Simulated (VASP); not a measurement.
# Al3Pd (P1) in VASP: notebook, part 2 of 2

VASP 6.6.1.

## (3) Single point, LDA

This run uses another cell than the first one, of 15.43 Å³/atom.

File INCAR:

```
SYSTEM = Al3Pd
  PREC = Accurate
  ENCUT = 500
  EDIFF = 1E-6
  ISMEAR = 0
  SIGMA = 0.1
  LREAL = .FALSE.
  LASPH = .TRUE.
  NELM = 120
  ALGO = Normal
  ISIF = 2
  LWAVE = .FALSE.
  LCHARG = .TRUE.
  GGA = CA
  LELF = .TRUE.
  LVHAR = .TRUE.
  NBANDS = 18
  GGA_COMPAT = .FALSE.
```

File KPOINTS:

```
regular mesh
0
G
  4 4 4
  0 0 0
```

File POSCAR:

```
Al3Pd
1.0
    3.9587000000      0.0520200000      0.0081900000
    0.0520200000      3.9646400000      0.0419400000
    0.0081900000      0.0419400000      3.9331000000
Al Pd
3 1
Direct
    0.9968100000      0.5036100000      0.5028000000
    0.4978100000      0.0023000000      0.4989200000
    0.5072675459      0.5037665826      0.9987414100
    0.9951400000      0.9967900000      0.9961300000
```

Potentials or basis: VASP PAW LDA potentials, release 64 (Al, Pd).

Started as:

```console
cat potpaw_LDA.64/Al/POTCAR potpaw_LDA.64/Pd/POTCAR > POTCAR
mpirun -np 1 vasp_std > vasp.out
```

OUTCAR:

```text
SYSTEM = Al3Pd
   PREC = Accurate
   ENCUT = 500
   EDIFF = 1E-6
   ISMEAR = 0
   LREAL = .FALSE.
   LASPH = .TRUE.
   NELM = 120
   ISIF = 2
   GGA = CA

 ion  position               nearest neighbor table
   1  0.997  0.504  0.503-   3 2.74   2 2.76   4 2.76   4 2.76   2 2.77   3 2.78   4 2.78   3 2.81
                             3 2.82   2 2.84   2 2.84   4 2.86
   2  0.498  0.002  0.499-   3 2.76   1 2.76   3 2.77   1 2.77   4 2.78   4 2.78   4 2.78   4 2.81
                             3 2.82   3 2.83   1 2.84   1 2.84
   3  0.507  0.504  0.999-   1 2.74   4 2.75   2 2.76   2 2.77   1 2.78   4 2.78   4 2.78   1 2.81
                             2 2.82   1 2.82   2 2.83   4 2.89
   4  0.995  0.997  0.996-   3 2.75   1 2.76   1 2.76   3 2.78   2 2.78   3 2.78   1 2.78   2 2.78
                             2 2.78   2 2.81   1 2.86   3 2.89

  LATTYP: Found a triclinic cell.
 ALAT       =     3.9333321306
 B/A-ratio  =     1.4047764239
 C/A-ratio  =     1.7350218130
 COS(alpha) =     0.0024919480
 COS(beta)  =     0.5862280632
 COS(gamma) =     0.6965968200

  Lattice vectors:

 A1 = (  -0.0081900000,  -0.0419400000,  -3.9331000000)
 A2 = (   0.0438300000,   3.9227000000,  -3.8911600000)
 A3 = (   3.8984900000,  -3.9545600000,  -3.9668500000)

Analysis of symmetry for initial positions (statically):
=====================================================================
 Subroutine PRICEL returns:
 Original cell was already a primitive cell.

 Routine SETGRP: Setting up the symmetry group for a
 triclinic supercell.

 Subroutine GETGRP returns: Found  1 space group operations
 (whereof  1 operations were pure point group operations)
 out of a pool of  2 trial point group operations.

The static configuration has the point symmetry C_1 .

Analysis of symmetry for dynamics (positions and initial velocities):
=====================================================================
 Subroutine PRICEL returns:
 Original cell was already a primitive cell.

 Routine SETGRP: Setting up the symmetry group for a
 triclinic supercell.

 Subroutine GETGRP returns: Found  1 space group operations
 (whereof  1 operations were pure point group operations)
[... 130 lines left out ...]
   LORBIT       =      0    0 simple, 1 ext, 2 COOP (PROOUT), +10 PAW based schemes
   GGA     = CA    functional components
   LHFCALC =     F    Hartree Fock is set to
   AEXX    =    0.0000 exact exchange contribution
   IVDW    =     0    specifies the selected vdW correction
   LEPSILON=     F    determine dielectric tensor
   LRPA    =     F    only Hartree local field effects (RPA)
 non-spin polarized calculation
 Gauss-broadening in eV      SIGMA  =   0.10
  energy-cutoff  :      500.00
  volume of cell :       61.71
 maximum number of plane-waves:      1576
 NGX is ok and might be reduce to    30
   NGX = 15   NGY = 15   NGZ = 15

 number of electron      19.0000002 magnetization

 Free energy of the ion-electron system (eV)
  ---------------------------------------------------
  ext. energy  EPLUGINS =         0.00000000
  ---------------------------------------------------
  free energy    TOTEN  =       -20.51176992 eV

  energy without entropy =      -20.50591112  energy(sigma->0) =      -20.50884052

 E-fermi :   9.4498     XC(G=0): -11.2431

 val. band max:        9.4408605238   @ k =   0.5000  -0.0000  -0.0000
 cond. band min:       9.4534921421   @ k =   0.0000   0.5000  -0.0000
 fundamental gap:      0.0126316182
 Fermi energy:         9.4497731525

 k-point     1 :       0.0000    0.0000    0.0000
  band No.  band energies     occupation
      1      -1.9789      2.00000
      2       4.0006      2.00000
      3       4.0343      2.00000
      4       5.3657      2.00000
      5       5.3729      2.00000
      6       5.3918      2.00000
[... 481 lines left out ...]
      5       4.7679      2.00000
      6       4.7752      2.00000
[... 10 lines left out ...]
     17      16.0464      0.00000
     18      18.1691      0.00000

 [... further k-points ...]

------------------------ aborting loop because EDIFF is reached ----------------------------------------

  FORCE on cell =-STRESS in cart. coord.  units (eV):
  Direction    XX          YY          ZZ          XY          YZ          ZX
  --------------------------------------------------------------------------------------
  -------------------------------------------------------------------------------------
  Total       -1.9134019     -1.7771623     -1.9804893     -0.0322914     -0.3108756     -0.0089554
  in kB      -49.6764954    -46.1393884    -51.4182455     -0.8383630     -8.0710742     -0.2325039
  external PRESSURE =     -49.0780431 kB  Pullay stress =       0.0000000 kB

 VOLUME and BASIS-vectors are now :
 -----------------------------------------------------------------------------
  energy-cutoff  :      500.00
  volume of cell :       61.71
      direct lattice vectors                 reciprocal lattice vectors
     3.958700000  0.052020000  0.008190000     0.252652689 -0.003309861 -0.000490811
     0.052020000  3.964640000  0.041940000    -0.003309861  0.252301527 -0.002683486
     0.008190000  0.041940000  3.933100000    -0.000490811 -0.002683486  0.254282008

 POSITION                                       TOTAL-FORCE (eV/Angst)
 -----------------------------------------------------------------------------------
      3.97639      2.06957      2.00685         0.164703     -0.038008     -0.074427
      1.97489      0.05594      1.96648        -0.033638      0.053795     -0.018695
      2.04251      2.06553      3.95343        -0.167767     -0.028038      0.069345
      3.99947      4.04546      3.96783         0.036702      0.012251      0.023777
 -----------------------------------------------------------------------------------
    total drift:                                0.000195      0.000133      0.000181

  FREE ENERGIE OF THE ION-ELECTRON SYSTEM (eV)
  ---------------------------------------------------
  free  energy   TOTEN  =       -20.5117699212 eV

  energy  without entropy=      -20.5059111186  energy(sigma->0) =      -20.50884052
```

Wall time 24 s (1 thread of Intel Xeon 8481C, shared host); peak memory 0.17 GiB.

What came out:

```
Free energy            : -20.5118 eV
Pressure               : -4.9 GPa
Largest force          : 0.185 eV/Å
Band gap on the k mesh : zero (an odd number of electrons rules out a gap without spin polarisation)
```

Forces on the atoms (eV/Å):
```
Al   0.165 -0.038 -0.074
Al  -0.034  0.054 -0.019
Al  -0.168 -0.028  0.069
Pd   0.037  0.012  0.024
```

Stress tensor (GPa, compression positive):
```
-4.97 -0.08 -0.02
-0.08 -4.61 -0.81
-0.02 -0.81 -5.14
```

Caveat: the k points lie up to 0.40 Å⁻¹ apart, too coarse for converged energies and pressures of a metal.

## (4) Single point, LDA

This run uses another cell than the first one, of 15.35 Å³/atom.

File INCAR:

```
PREC     = Accurate       # precision mode
ENCUT    = 500            # plane-wave cutoff, eV
EDIFF    = 1E-6           # SCF threshold, eV
ISMEAR   = 0              # smearing method
SIGMA    = 0.1            # smearing width, eV
LREAL    = False          # projectors in reciprocal space
LASPH    = True           # aspherical terms in the spheres
NELM     = 120            # most SCF steps
ALGO     = Normal         # electronic algorithm
ISIF     = 2              # what is computed and relaxed
LWAVE    = False          # write WAVECAR
LCHARG   = True           # write CHGCAR
GGA      = CA             # functional
LELF     = True           # ELF
LVHAR    = True         
NBANDS   = 18             # bands
GGA_COMPAT= False
```

File KPOINTS:

```
Automatic mesh
0
Gamma
  4 4 4
```

File POSCAR:

```
Al3Pd
1.0
    3.9520911396      0.0519331551      0.0081763272
    0.0519331551      3.9580212231      0.0418699832
    0.0081763272      0.0418699832      3.9265338776
Al Pd
3 1
Direct
    0.9968100000      0.5036100000      0.5028000000
    0.4978100000      0.0023000000      0.4989200000
    0.5072700000      0.5037800000      0.9974700000
    0.9951400000      0.9967900000      0.9961300000
```

Potentials or basis: VASP PAW LDA potentials, release 64 (Al, Pd).

Started as:

```console
cat potpaw_LDA.64/Al/POTCAR potpaw_LDA.64/Pd/POTCAR > POTCAR
mpirun -np 1 vasp_std > vasp.out
```

OUTCAR:

```text
PREC = Accurate
   ENCUT = 500
   EDIFF = 1E-6
   ISMEAR = 0
   LREAL = False
   LASPH = True
   NELM = 120
   ISIF = 2
   GGA = CA

 ion  position               nearest neighbor table
   1  0.997  0.504  0.503-   3 2.74   2 2.75   4 2.76   4 2.76   2 2.77   3 2.78   4 2.78   3 2.81
                             3 2.82   2 2.83   2 2.83   4 2.86
   2  0.498  0.002  0.499-   3 2.75   1 2.75   1 2.77   3 2.77   4 2.78   4 2.78   4 2.78   4 2.81
                             3 2.82   3 2.82   1 2.83   1 2.83
   3  0.507  0.504  0.997-   1 2.74   4 2.75   2 2.75   2 2.77   4 2.77   1 2.78   4 2.78   1 2.81
                             2 2.82   2 2.82   1 2.82   4 2.89
   4  0.995  0.997  0.996-   3 2.75   1 2.76   1 2.76   3 2.77   2 2.78   1 2.78   3 2.78   2 2.78
                             2 2.78   2 2.81   1 2.86   3 2.89

  LATTYP: Found a triclinic cell.
 ALAT       =     3.9267656207
 B/A-ratio  =     1.4047764239
 C/A-ratio  =     1.7350218130
 COS(alpha) =     0.0024919480
 COS(beta)  =     0.5862280632
 COS(gamma) =     0.6965968200

  Lattice vectors:

 A1 = (  -0.0081763272,  -0.0418699832,  -3.9265338776)
[... 183 lines left out ...]

 val. band max:        9.5004953241   @ k =   0.5000   0.0000   0.0000
 cond. band min:       9.5137524418   @ k =  -0.0000   0.5000  -0.0000
 fundamental gap:      0.0132571176
 Fermi energy:         9.5123171749

 k-point     1 :       0.0000    0.0000    0.0000
  band No.  band energies     occupation
      1      -1.9531      2.00000
      2       4.0350      2.00000
      3       4.0686      2.00000
      4       5.4064      2.00000
      5       5.4138      2.00000
      6       5.4323      2.00000
[... 481 lines left out ...]
      5       4.8053      2.00000
      6       4.8126      2.00000
[... 10 lines left out ...]
     17      16.1316      0.00000
     18      18.2617      0.00000

 [... further k-points ...]

------------------------ aborting loop because EDIFF is reached ----------------------------------------

  FORCE on cell =-STRESS in cart. coord.  units (eV):
  Direction    XX          YY          ZZ          XY          YZ          ZX
  --------------------------------------------------------------------------------------
  -------------------------------------------------------------------------------------
  Total       -1.6957839     -1.5590149     -1.7684819     -0.0495857     -0.3244256     -0.0138832
  in kB      -44.2478493    -40.6791564    -46.1447490     -1.2938321     -8.4651927     -0.3622519
  external PRESSURE =     -43.6905849 kB  Pullay stress =       0.0000000 kB

 VOLUME and BASIS-vectors are now :
 -----------------------------------------------------------------------------
  energy-cutoff  :      500.00
  volume of cell :       61.40
      direct lattice vectors                 reciprocal lattice vectors
     3.952091140  0.051933155  0.008176327     0.253075186 -0.003315396 -0.000491632
     0.051933155  3.958021223  0.041869983    -0.003315396  0.252723436 -0.002687973
     0.008176327  0.041869983  3.926533878    -0.000491632 -0.002687973  0.254707229

 POSITION                                       TOTAL-FORCE (eV/Angst)
 -----------------------------------------------------------------------------------
      3.96975      2.06612      2.00350         0.167575     -0.039299     -0.093732
      1.97159      0.05585      1.96319        -0.034330      0.056601     -0.036138
      2.03910      2.06208      3.94184        -0.172785     -0.031936      0.101722
      3.99280      4.03870      3.96121         0.039540      0.014633      0.028149
 -----------------------------------------------------------------------------------
    total drift:                                0.000211      0.000143      0.000198

  FREE ENERGIE OF THE ION-ELECTRON SYSTEM (eV)
  ---------------------------------------------------
  free  energy   TOTEN  =       -20.5202514985 eV

  energy  without entropy=      -20.5144090434  energy(sigma->0) =      -20.51733027
```

stdout:

```text
POSCAR found type information on POSCAR AlPd
 POSCAR found :  2 types and       4 ions
 scaLAPACK will be used
 LDA part: xc-table for (Slater(with rela. corr.)+CA(PZ))
 , standard interpolation
 POSCAR, INCAR and KPOINTS ok, starting setup
 FFT: planning ... GRIDC
 FFT: planning ... GRID_SOFT
 FFT: planning ... GRID
 WAVECAR not read
 entering main loop
```

Wall time 32 s (1 thread of Intel Xeon 8481C, shared host); peak memory 0.17 GiB.

What came out:

| Item | Value |
| --- | --- |
| Free energy | -20.5203 eV |
| Pressure | -4.4 GPa |
| Largest force | 0.203 eV/Å |
| Band gap on the k mesh | zero (an odd number of electrons rules out a gap without spin polarisation) |

Forces on the atoms (eV/Å):
```
Al   0.168 -0.039 -0.094
Al  -0.034  0.057 -0.036
Al  -0.173 -0.032  0.102
Pd   0.040  0.015  0.028
```

Levels at points of the mesh, in eV from the Fermi level:
| k point | band 7 | band 8 | band 9 | band 10 | band 11 | band 12 |
| --- | --- | --- | --- | --- | --- | --- |
| (0.00, 0.00, 0.00) | -2.79 | -2.69 | -2.61 | -0.33 | 1.31 | 1.39 |
| (0.50, 0.00, 0.00) | -3.55 | -0.01 | 0.18 | 0.56 | 0.63 | 0.88 |
| (0.00, 0.50, 0.00) | -3.56 | 0.00 | 0.14 | 0.57 | 0.70 | 0.79 |
| (0.50, 0.50, 0.00) | -3.60 | -3.23 | -2.91 | 0.75 | 3.02 | 3.32 |
| (0.00, 0.00, 0.50) | -3.52 | 0.03 | 0.11 | 0.54 | 0.60 | 0.84 |
| (0.50, 0.00, 0.50) | -3.57 | -3.20 | -2.92 | 0.66 | 2.96 | 3.10 |
| (0.00, 0.50, 0.50) | -3.58 | -3.20 | -2.92 | 0.68 | 2.92 | 3.20 |
| (0.50, 0.50, 0.50) | -3.98 | -3.58 | -3.55 | -1.73 | -1.18 | -1.06 |

Caveat: the k points lie up to 0.40 Å⁻¹ apart, too coarse for converged energies and pressures of a metal.

## (5) Single point, LDA

This run uses another cell than the first one, of 15.43 Å³/atom.

File INCAR:

```
ALGO = Normal ; EDIFF = 1E-6
ENCUT = 500 ; GGA_COMPAT = F
ISIF = 2 ; ISMEAR = 0
LASPH = T ; LCHARG = T
LELF = T ; LREAL = F
LVHAR = T ; LWAVE = F
NBANDS = 18 ; NELM = 120
PREC = Accurate ; SIGMA = 0.1
```

File KPOINTS:

```
k-points
0
Gamma
  4 4 4
```

File POSCAR:

```
Al3Pd
1.0
    3.9587000000      0.0520200000      0.0081900000
    0.0520200000      3.9646400000      0.0419400000
    0.0081900000      0.0419400000      3.9331000000
Al Pd
3 1
Direct
    0.9968100000      0.5036100000      0.5028000000
    0.4978100000      0.0023000000      0.4989200000
    0.5072724541      0.5037934174      0.9961985900
    0.9951400000      0.9967900000      0.9961300000
```

Started as:

```console
cat potpaw_LDA.64/Al/POTCAR potpaw_LDA.64/Pd/POTCAR > POTCAR
mpirun -np 1 vasp_std > vasp.out
```

Run time: 29 s. Hardware: 1 thread of Intel Xeon 8481C, shared host; peak memory 0.17 GiB.

The run converged. Its results:

```yaml
Free_energy: -20.5108 eV
Pressure: -4.9 GPa
Largest_force: 0.217 eV/Å
Band_gap_on_the_k_mesh: zero (an odd number of electrons rules out a gap without spin polarisation)
```

Forces in eV/Å, atoms in the order of the input:
```
Al   0.166 -0.038 -0.109
Al  -0.033  0.058 -0.052
Al  -0.169 -0.033  0.131
Pd   0.037  0.012  0.029
```

Stress tensor (GPa, compression positive):
```
-4.96 -0.09 -0.04
-0.09 -4.61 -0.81
-0.04 -0.81 -5.14
```

Levels at points of the mesh, in eV from the Fermi level:
| k point | band 5 | band 6 | band 7 | band 8 | band 9 | band 10 | band 11 | band 12 | band 13 | band 14 |
| --- | --- | --- | --- | --- | --- | --- | --- | --- | --- | --- |
| (0.00, 0.00, 0.00) | -4.08 | -4.06 | -2.78 | -2.67 | -2.60 | -0.32 | 1.29 | 1.37 | 5.02 | 5.28 |
| (0.50, 0.00, 0.00) | -4.85 | -4.00 | -3.53 | -0.01 | 0.18 | 0.56 | 0.62 | 0.87 | 0.98 | 3.58 |
| (0.00, 0.50, 0.00) | -4.85 | -3.99 | -3.55 | 0.00 | 0.14 | 0.58 | 0.70 | 0.79 | 1.01 | 3.60 |
| (0.50, 0.50, 0.00) | -4.58 | -4.56 | -3.58 | -3.21 | -2.90 | 0.75 | 3.01 | 3.31 | 3.46 | 3.71 |
| (0.00, 0.00, 0.50) | -4.88 | -4.00 | -3.50 | 0.03 | 0.12 | 0.55 | 0.60 | 0.83 | 0.97 | 3.54 |
| (0.50, 0.00, 0.50) | -4.60 | -4.59 | -3.56 | -3.18 | -2.91 | 0.66 | 2.95 | 3.09 | 3.39 | 3.63 |
| (0.00, 0.50, 0.50) | -4.60 | -4.57 | -3.56 | -3.19 | -2.91 | 0.68 | 2.91 | 3.19 | 3.42 | 3.64 |
| (0.50, 0.50, 0.50) | -4.22 | -4.06 | -3.96 | -3.56 | -3.53 | -1.72 | -1.19 | -1.07 | -0.93 | 10.91 |

Caveat: the k points lie up to 0.40 Å⁻¹ apart, too coarse for converged energies and pressures of a metal.

## (6) The runs side by side

```tsv
cell	gap on the mesh (eV)	pressure (GPa)	largest force (eV/Å)
a = 3.966, b = 3.972, c = 3.940 Å, angles 88.8, 89.8, 88.5°, 4 atoms, atomic positions A	none	-5.4	0.19
a = 3.959, b = 3.965, c = 3.933 Å, angles 88.8, 89.8, 88.5°, 4 atoms, atomic positions B	none	-4.9	0.18
a = 3.952, b = 3.959, c = 3.927 Å, angles 88.8, 89.8, 88.5°, 4 atoms, atomic positions A	none	-4.4	0.20
a = 3.959, b = 3.965, c = 3.933 Å, angles 88.8, 89.8, 88.5°, 4 atoms, atomic positions C	none	-4.9	0.22
```

Alike in all rows: task single point; level LDA; potentials or basis VASP PAW LDA potentials, release 64 (Al, Pd); no spin polarisation; k mesh 4 × 4 × 4; cutoff (eV) 500; smearing gaussian 0.1 eV.

Caveats: all runs use coarse meshes.

Total energies depend on the potentials used, so only differences within one code and one set of settings carry meaning.
